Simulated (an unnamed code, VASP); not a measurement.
**One calculation of Zr, two programs**

POSCAR

```
Zr
1.0
   -1.7287789202      1.7287789202      1.7287789202
    1.7287789202     -1.7287789202      1.7287789202
    1.7287789202      1.7287789202     -1.7287789202
Zr
1
Direct
    0.0000000000      0.0000000000      0.0000000000
```

Contents of INCAR.step1:

```
ALGO = Normal
EDIFF = 1E-4
ENCUT = 600
GGA = PE
ISMEAR = 0
LASPH = True
LCHARG = False
LREAL = False
LWAVE = True
NELM = 100
PREC = Accurate
SIGMA = 0.1
```

Contents of INCAR.step2:

```
ALGO = Normal
EDIFF = 1E-7
EDIFFG = -0.05
ENCUT = 600
IBRION = 2
ISIF = 3
ISMEAR = 0
ISTART = 1
LASPH = True
LCHARG = False
LMIXTAU = True
LREAL = False
LWAVE = False
METAGGA = R2SCAN
NELM = 100
NSW = 80
PREC = Accurate
SIGMA = 0.1
```

File KPOINTS:

```
k-points
0
Gamma
  8 8 8
```

Input for the unnamed code:

```yaml
crystal:
  lattice:
    - [-1.7287789202, 1.7287789202, 1.7287789202]
    - [1.7287789202, -1.7287789202, 1.7287789202]
    - [1.7287789202, 1.7287789202, -1.7287789202]
  atoms:
    - { symbol: Zr, position: [0.0, 0.0, 0.0] }
basis:
  ecutwfc: 500
kpoints:
  mp_grid: { grid: [8, 8, 8] }
hamiltonian:
  xc: r2scan
scf:
  occupations: { method: gaussian, width: 0.1 }
output:
  forces: true
  stress: true
  eigenvalues: true
relax:
  adjacent_minimum: "off"
  f_tol: 0.05
  max_steps: 60
  cell: { stress_tol: 0.5 }
```

Alike in both runs: task relaxation of cell and atoms; functional r2SCAN; k mesh 8 × 8 × 8; occupations gaussian, width 0.1 eV; no spin polarisation.

```csv
,VASP,unnamed code
version,VASP 6.6.1,unnamed code
potentials or method,"VASP PAW PBE potentials, release 64 (Zr_sv)","scalar-relativistic, plane waves, PAW"
plane-wave cutoff (eV),600,500
valence electrons in the cell,12,12
```

|  | VASP | unnamed code | unnamed code less VASP |
| --- | --- | --- | --- |
| gap on the k mesh at the Fermi level, each at its own relaxed structure (eV) | none | none | - |
| relaxed volume (Å³/atom) | 23.17 | 23.17 | 0.000 |
| relaxed length of the cell vector where the two differ most in proportion (Å) | 3.111 | 3.111 | 0.0000 |

VASP's potentials were made for PBE, not for r2SCAN. A gap of «none» marks a metal or a gap that the smearing closes.

Time and hardware:

- unnamed code: 8.9 s of wall time on 1 thread (processor not recorded), started by `dft run input.yaml --threads 1 --pin off --max-ram 1331MiB --backend cpu --events-out ev --progress --plain --runs-dir out`.

Each time is that of a single run on a shared host, so it is rough. The unnamed code's time covers its whole relaxation, of 4 steps. The unnamed code was a development build. These times show the scale of the cost.
